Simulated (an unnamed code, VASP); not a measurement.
**ScTi3N3: VASP beside the unnamed code**

File INCAR:

```
SYSTEM = ScTi3N3
PREC = Accurate
ENCUT = 600
EDIFF = 1E-6
ISMEAR = 0
SIGMA = 0.1
LREAL = .FALSE.
LASPH = .TRUE.
NELM = 200
ALGO = Normal
ISIF = 2
LWAVE = .FALSE.
LCHARG = .FALSE.
ISPIN = 2
MAGMOM = 0 1 1 1 0 0 0
LORBIT = 11
LMAXMIX = 4
GGA = PE
NBANDS = 44
GGA_COMPAT = .FALSE.
```

KPOINTS

```
Automatic mesh
0
G
  6 6 2
  0 0 0
```

File POSCAR:

```
ScTi3N3
1.0
    3.0140243705      0.0000000000      0.0000000000
    0.0000000000      3.0140243705      0.0000000000
    0.0000000000      0.0000000000      8.7898609959
Sc Ti N
1 3 3
Direct
    0.0000000000      0.0000000000      0.5000000000
    0.0000000000      0.0000000000      0.0000000000
    0.5000000000      0.5000000000      0.2283539498
    0.5000000000      0.5000000000      0.7716460502
    0.5000000000      0.5000000000      0.0000000000
    0.0000000000      0.0000000000      0.2500917930
    0.0000000000      0.0000000000      0.7499082070
```

Input for the unnamed code:

```yaml
crystal:
  lattice:
    - [3.0140243705, 0.0, 0.0]
    - [0.0, 3.0140243705, 0.0]
    - [0.0, 0.0, 8.7898609959]
  atoms:
    - { symbol: Sc, position: [0.0, 0.0, 0.5] }
    - { symbol: Ti, position: [0.0, 0.0, 0.0], spin: 1.0 }
    - { symbol: Ti, position: [0.5, 0.5, 0.2283539498], spin: 1.0 }
    - { symbol: Ti, position: [0.5, 0.5, 0.7716460502], spin: 1.0 }
    - { symbol: "N", position: [0.5, 0.5, 0.0] }
    - { symbol: "N", position: [0.0, 0.0, 0.250091793] }
    - { symbol: "N", position: [0.0, 0.0, 0.749908207] }
basis:
  ecutwfc: 420
kpoints:
  mp_grid: { grid: [6, 6, 2] }
hamiltonian:
  xc: pbe
scf:
  occupations: { method: gaussian, width: 0.1 }
  lower_state_search: "off"
output:
  forces: true
  stress: true
  eigenvalues: true
  populations: true
magnetization:
  spin_polarized: true
```

Change from the starting cell: species swapped into the Mg3BN3 type (Pmmm, No. 47).

Alike in both runs: task single point; functional PBE; k mesh 6 × 6 × 2; occupations gaussian, width 0.1 eV; collinear spin.

```csv
,VASP,unnamed code
version,VASP 6.6.1,unnamed code
potentials or method,"VASP PAW PBE potentials, release 64 (Sc_sv, Ti_sv, N)","scalar-relativistic, plane waves, PAW"
plane-wave cutoff (eV),600,420
valence electrons in the cell,62,62
```

VASP gave:

| Item | Value |
| --- | --- |
| gap on the k mesh at the Fermi level (eV) | none |
| pressure (GPa) | 0.1 |
| traceless stress, the component that is largest in VASP (GPa) | 0.54 |
| rms of the force components (eV/Å) | 0.050 |
| net moment per atom (μB) | 0.00 |

Problem. What did the unnamed code give for the same quantities?

Solution. gap on the k mesh at the Fermi level (eV): none; pressure (GPa): -0.2; traceless stress, the component that is largest in VASP (GPa): 0.36; rms of the force components (eV/Å): 0.043; net moment per atom (μB): 0.00.

Atom by atom the forces differ by 0.008 eV/Å (rms over components). A gap of «none» marks a metal or a gap that the smearing closes. The unnamed code's warnings: seeded moment not kept.

How long it took:

|  | VASP | unnamed code |
| --- | --- | --- |
| wall time | not given | 19 s |
| run on | 1 core | 1 thread |
| processor | virtual AMD Turin | Arm Neoverse V1 |
| launch command | `mpirun -np 1 vasp_std > vasp.out` | `dft run input.yaml --threads 1 --pin off --max-ram 2560MiB --backend cpu --events-out ev --progress --plain --runs-dir out` |

Each run was timed once on a shared host, so it is rough. A run may also have computed things that aren't shown. The unnamed code was a development build. These times show the scale of the cost.
